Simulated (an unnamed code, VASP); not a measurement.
## BaTiO3 in VASP and in the unnamed code

The input INCAR:

```
SYSTEM = BaTiO3
ALGO = Normal
EDIFF = 1E-6
ENCUT = 600
GGA = PS
GGA_COMPAT = .FALSE.
ISIF = 2
ISMEAR = 0
ISPIN = 2
LASPH = .TRUE.
LCHARG = .FALSE.
LMAXMIX = 4
LORBIT = 11
LREAL = .FALSE.
LWAVE = .FALSE.
MAGMOM = 0 1 0 0 0
NBANDS = 32
NELM = 200
PREC = Accurate
SIGMA = 0.1
```

Contents of KPOINTS:

```
k-points
0
G
  6 6 6
  0 0 0
```

File POSCAR:

```
BaTiO3
1.0
    2.8273666084      1.6323808724      2.3183934932
   -2.8273666084      1.6323808724      2.3183934932
    0.0000000000     -3.2647617449      2.3183934932
Ba Ti O
1 1 3
Direct
    0.0000000000      0.0000000000      0.0000000000
    0.4845000000      0.4845000000      0.4845000000
    0.5086000000      0.5086000000      0.0175000000
    0.0175000000      0.5086000000      0.5086000000
    0.5086000000      0.0175000000      0.5086000000
```

Input for the unnamed code:

```yaml
crystal:
  lattice:
    - [2.8273666084, 1.6323808724, 2.3183934932]
    - [-2.8273666084, 1.6323808724, 2.3183934932]
    - [0.0, -3.2647617449, 2.3183934932]
  atoms:
    - { symbol: Ba, position: [0.0, 0.0, 0.0] }
    - { symbol: Ti, position: [0.4845, 0.4845, 0.4845], spin: 1.0 }
    - { symbol: O, position: [0.5086, 0.5086, 0.0175] }
    - { symbol: O, position: [0.0175, 0.5086, 0.5086] }
    - { symbol: O, position: [0.5086, 0.0175, 0.5086] }
basis:
  ecutwfc: 420
kpoints:
  mp_grid: { grid: [6, 6, 6] }
hamiltonian:
  xc: pbesol
scf:
  occupations: { method: gaussian, width: 0.1 }
  lower_state_search: "off"
output:
  forces: true
  stress: true
  eigenvalues: true
  populations: true
magnetization:
  spin_polarized: true
```

Alike in both runs: task single point; functional PBEsol; k mesh 6 × 6 × 6; occupations gaussian, width 0.1 eV; collinear spin.

```csv
,VASP,unnamed code
version,VASP 6.6.1,unnamed code
potentials or method,"VASP PAW PBE potentials, release 64 (Ba_sv, Ti_sv, O)","scalar-relativistic, plane waves, PAW"
plane-wave cutoff (eV),600,420
valence electrons in the cell,40,40
```

The unnamed code gave:

- gap on the k mesh at the Fermi level (eV): 2.39
- least direct gap on the mesh (eV): 2.75
- pressure (GPa): -1.2
- traceless stress, the component that is largest in VASP (GPa): -0.08
- rms of the force components (eV/Å): 0.053
- net moment per atom (μB): 0.00

Which values does VASP return?

gap on the k mesh at the Fermi level (eV): 2.34; least direct gap on the mesh (eV): 2.74; pressure (GPa): 0.5; traceless stress, the component that is largest in VASP (GPa): -0.12; rms of the force components (eV/Å): 0.063; net moment per atom (μB): 0.00.

VASP's potentials were made for PBE, not for PBEsol. Atom by atom the forces differ by 0.023 eV/Å (rms over components). With one functional, cell and mesh, what is left measures potentials, basis and numerics. The unnamed code's warnings: seeded moment not kept.

Spin-orbit coupling is off throughout.

Run times:

|  | VASP | unnamed code |
| --- | --- | --- |
| wall time | not given | 22 s |
| run on | 1 core | 1 thread |
| processor | virtual AMD Turin | Intel Xeon Platinum 8259CL (Skylake/Cascade Lake) |
| launch command | `mpirun -np 1 vasp_std > vasp.out` | `dft run input.yaml --threads 1 --pin off --max-ram 3072MiB --backend cpu --events-out ev --progress --plain --runs-dir out` |

Each time is that of a single run on a host shared with other jobs, which can slow it. A time includes anything else that the run computed. The unnamed code was a development build.
